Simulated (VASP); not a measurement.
# La4Hf2O (P4/mmm) in VASP: single point with PBE

Aim: the single point of La4Hf2O with PBE.

Program: VASP 6.6.1. These are calculated values, not measurements. Logs are shortened: lines on timing, memory, paths and dates and some standing lists are left out, and cuts for length are marked.

**1. The cell of the first run**

The structure is tetragonal, space group P4/mmm (No. 123). Conventional cell: a = 5.298 Å, b = 5.298 Å, c = 7.266 Å, α = 90.00°, β = 90.00°, γ = 90.00°. Within 4.1 Å of La (site symmetry 2mm) lie 4 Hf at 3.12 to 3.31 Å and 2 O at 3.12 Å and 6 La at 3.28 to 3.98 Å. Hf (site symmetry 4/mmm) has 8 La at 3.12 Å and 4 O at 3.75 Å within 4.1 Å. Hf (site symmetry 4/mmm) has 8 La at 3.31 Å and 2 O at 3.63 Å within 4.4 Å. O (site symmetry 4/mmm) has 8 La at 3.12 Å and 6 Hf at 3.63 to 3.75 Å within 4.1 Å.

The cell was generated, and may not be a known phase.

**2. Single point, PBE**

INCAR reads:

```
SYSTEM = La4Hf2O
  ALGO = Normal
  EDIFF = 1E-6
  ENCUT = 600
  GGA = PE
  GGA_COMPAT = .FALSE.
  ISIF = 2
  ISMEAR = 0
  LASPH = .TRUE.
  LCHARG = .FALSE.
  LMAXMIX = 6
  LREAL = .FALSE.
  LWAVE = .FALSE.
  NBANDS = 44
  NELM = 200
  PREC = Accurate
  SIGMA = 0.2
```

KPOINTS reads:

```
k-points
0
G
  3 3 2
  0 0 0
```

POSCAR reads:

```
La4Hf2O
1.0
    5.2984555886      0.0000000000      0.0000000000
    0.0000000000      5.2984555886      0.0000000000
    0.0000000000      0.0000000000      7.2659616574
La Hf O
4 2 1
Direct
    0.0000000000      0.5000000000      0.2259088518
    0.5000000000      0.0000000000      0.7740911482
    0.0000000000      0.5000000000      0.7740911482
    0.5000000000      0.0000000000      0.2259088518
    0.0000000000      0.0000000000      0.0000000000
    0.5000000000      0.5000000000      0.5000000000
    0.5000000000      0.5000000000      0.0000000000
```

Potentials or basis: VASP PAW PBE potentials, release 64 (La, Hf_pv, O).

The run is started by

```sh
$ cat potpaw_PBE.64/La/POTCAR potpaw_PBE.64/Hf_pv/POTCAR potpaw_PBE.64/O/POTCAR > POTCAR
$ mpirun -np 1 vasp_std > vasp.out
```

OUTCAR:

```text
SYSTEM = La4Hf2O
   EDIFF = 1E-6
   ENCUT = 600
   GGA = PE
   ISIF = 2
   ISMEAR = 0
   LASPH = .TRUE.
   LREAL = .FALSE.
   NELM = 200
   PREC = Accurate

 ion  position               nearest neighbor table
   1  0.000  0.500  0.226-   5 3.12   5 3.12   3 3.28   6 3.31   6 3.31
   2  0.500  0.000  0.774-   5 3.12   5 3.12   4 3.28   6 3.31   6 3.31
   3  0.000  0.500  0.774-   5 3.12   5 3.12   1 3.28   6 3.31   6 3.31
   4  0.500  0.000  0.226-   5 3.12   5 3.12   2 3.28   6 3.31   6 3.31
   5  0.000  0.000  0.000-   1 3.12   2 3.12   3 3.12   4 3.12   1 3.12   3 3.12   2 3.12   4 3.12

   6  0.500  0.500  0.500-   1 3.31   2 3.31   3 3.31   4 3.31   2 3.31   4 3.31   1 3.31   3 3.31

   7  0.500  0.500  0.000-

  LATTYP: Found a simple tetragonal cell.
 ALAT       =     5.2984555886
 C/A-ratio  =     1.3713357668

  Lattice vectors:

 A1 = (   5.2984555886,   0.0000000000,   0.0000000000)
 A2 = (   0.0000000000,   5.2984555886,   0.0000000000)
 A3 = (   0.0000000000,   0.0000000000,   7.2659616574)

Analysis of symmetry for initial positions (statically):
=====================================================================
 Subroutine PRICEL returns:
 Original cell was already a primitive cell.

 Routine SETGRP: Setting up the symmetry group for a
 simple tetragonal supercell.

 Subroutine GETGRP returns: Found 16 space group operations
 (whereof 16 operations were pure point group operations)
 out of a pool of 16 trial point group operations.

The static configuration has the point symmetry D_4h.

Analysis of symmetry for dynamics (positions and initial velocities):
=====================================================================
 Subroutine PRICEL returns:
 Original cell was already a primitive cell.

 Routine SETGRP: Setting up the symmetry group for a
 simple tetragonal supercell.

 Subroutine GETGRP returns: Found 16 space group operations
 (whereof 16 operations were pure point group operations)
 out of a pool of 16 trial point group operations.

The dynamic configuration has the point symmetry D_4h.

 Subroutine INISYM returns: Found 16 space group operations
 (whereof 16 operations are pure point group operations),
 and found     1 'primitive' translations

----------------------------------------------------------------------------------------
[... 79 lines left out ...]
   LNONCOLLINEAR =      F non collinear calculations
   LSORBIT =      F    spin-orbit coupling
   LASPH  =      T    aspherical Exc in radial PAW
   ENCUT  =  600.0 eV  44.10 Ry    6.64 a.u.  10.58 10.58 14.51*2*pi/ulx,y,z
   NELM   =    200;   NELMIN=  2; NELMDL= -5     # of ELM steps
   EDIFF  = 0.1E-05   stopping-criterion for ELM
   LREAL  =      F    real-space projection
[... 7 lines left out ...]
   TEBEG  =    0.0;   TEEND  =   0.0 temperature during run
   PSTRESS=    0.0 pullay stress
   NELECT =      70.0000    total number of electrons
   NUPDOWN=      -1.0000    fix difference up-down
   EMIN   =  10.00;   EMAX   =-10.00  energy-range for DOS
   EFERMI =   0.00;   METHOD = LEGACY
   ISMEAR =     0;   SIGMA  =   0.20  broadening in eV -4-tet -1-fermi 0-gaus
   EFERMI_NEDOS =   21; number of points for ismear=-14 and -15
   IALGO  =     38    algorithm
   IMIX   =      4    mixing-type and parameters
     AMIX     =   0.40;   BMIX     =  1.00
     AMIX_MAG =   1.60;   BMIX_MAG =  1.00
  volume/ion in A,a.u.               =      29.14       196.65
  Fermi-wavevector in a.u.,A,eV,Ry     =   1.146156  2.165920 17.873604  1.313673
  Thomas-Fermi vector in A             =   2.282841
   LORBIT       =      0    0 simple, 1 ext, 2 COOP (PROOUT), +10 PAW based schemes
   GGA     = PE    functional components
   LHFCALC =     F    Hartree Fock is set to
   AEXX    =    0.0000 exact exchange contribution
   IVDW    =     0    specifies the selected vdW correction
   LEPSILON=     F    determine dielectric tensor
   LRPA    =     F    only Hartree local field effects (RPA)
 non-spin polarized calculation
 Gauss-broadening in eV      SIGMA  =   0.20
  energy-cutoff  :      600.00
  volume of cell :      203.98
 maximum number of plane-waves:      6822
 NGX is ok and might be reduce to    42
   NGX = 21   NGY = 21   NGZ = 29

 number of electron      69.9999995 magnetization

 Free energy of the ion-electron system (eV)
  ---------------------------------------------------
  ext. energy  EPLUGINS =         0.00000000
  ---------------------------------------------------
  free energy    TOTEN  =       -41.46812507 eV

  energy without entropy =      -41.12050199  energy(sigma->0) =      -41.29431353

 E-fermi :   6.6139     XC(G=0):  -9.8565

 val. band max:        6.6132013062   @ k =   0.3333   0.3333   0.5000
 cond. band min:       6.6185805441   @ k =   0.0000   0.0000   0.5000
 fundamental gap:      0.0053792379
 Fermi energy:         6.6138813032

 k-point     1 :       0.0000    0.0000    0.0000
  band No.  band energies     occupation
      1     -25.8961      2.00000
      2     -25.7783      2.00000
      3     -25.7587      2.00000
      4     -25.6056      2.00000
      5     -24.2607      2.00000
      6     -24.1850      2.00000
[... 271 lines left out ...]
     43       8.0177      0.00000
     44       8.1892      0.00000

------------------------ aborting loop because EDIFF is reached ----------------------------------------

  FORCE on cell =-STRESS in cart. coord.  units (eV):
  Direction    XX          YY          ZZ          XY          YZ          ZX
  --------------------------------------------------------------------------------------
  -------------------------------------------------------------------------------------
  Total        0.6329732      0.6329732     -0.8820147      0.0000000     -0.0000000      0.0000000
  in kB        4.9716916      4.9716916     -6.9277898      0.0000000     -0.0000000      0.0000000
  external PRESSURE =       1.0051978 kB  Pullay stress =       0.0000000 kB

 VOLUME and BASIS-vectors are now :
 -----------------------------------------------------------------------------
  energy-cutoff  :      600.00
  volume of cell :      203.98
      direct lattice vectors                 reciprocal lattice vectors
     5.298455589  0.000000000  0.000000000     0.188734242  0.000000000  0.000000000
     0.000000000  5.298455589  0.000000000     0.000000000  0.188734242  0.000000000
     0.000000000  0.000000000  7.265961657     0.000000000  0.000000000  0.137628032

 POSITION                                       TOTAL-FORCE (eV/Angst)
 -----------------------------------------------------------------------------------
      0.00000      2.64923      1.64145         0.000000      0.000000      0.073592
      2.64923      0.00000      5.62452         0.000000      0.000000     -0.073592
      0.00000      2.64923      5.62452         0.000000     -0.000000     -0.073592
      2.64923      0.00000      1.64145         0.000000      0.000000      0.073592
      0.00000      0.00000      0.00000         0.000000     -0.000000      0.000000
      2.64923      2.64923      3.63298         0.000000     -0.000000      0.000000
      2.64923      2.64923      0.00000         0.000000     -0.000000      0.000000
 -----------------------------------------------------------------------------------
    total drift:                                0.000000     -0.000000     -0.000000

  FREE ENERGIE OF THE ION-ELECTRON SYSTEM (eV)
  ---------------------------------------------------
  free  energy   TOTEN  =       -41.4681250702 eV

  energy  without entropy=      -41.1205019919  energy(sigma->0) =      -41.29431353
```

It took 2.4 min on 1 thread of Intel Xeon (Emerald Rapids), shared host; peak memory 0.35 GiB.

Results:

- Free energy: -41.4681 eV
- Pressure: 0.1 GPa
- Largest force: 0.074 eV/Å
- Band gap on the k mesh: zero (bands 35 and 36 overlap by 0.14 eV)

Forces in eV/Å, atoms in the order of the input:
```
La   0.000  0.000  0.074
La   0.000  0.000 -0.074
La   0.000  0.000 -0.074
La   0.000  0.000  0.074
Hf   0.000  0.000  0.000
Hf   0.000  0.000  0.000
O    0.000  0.000  0.000
```

Stress tensor (GPa, compression positive):
```
 0.50  0.00  0.00
 0.00  0.50  0.00
 0.00  0.00 -0.69
```

Caveat: the k points lie up to 0.43 Å⁻¹ apart; spin-orbit coupling is left out, which moves the levels of the heavy elements.
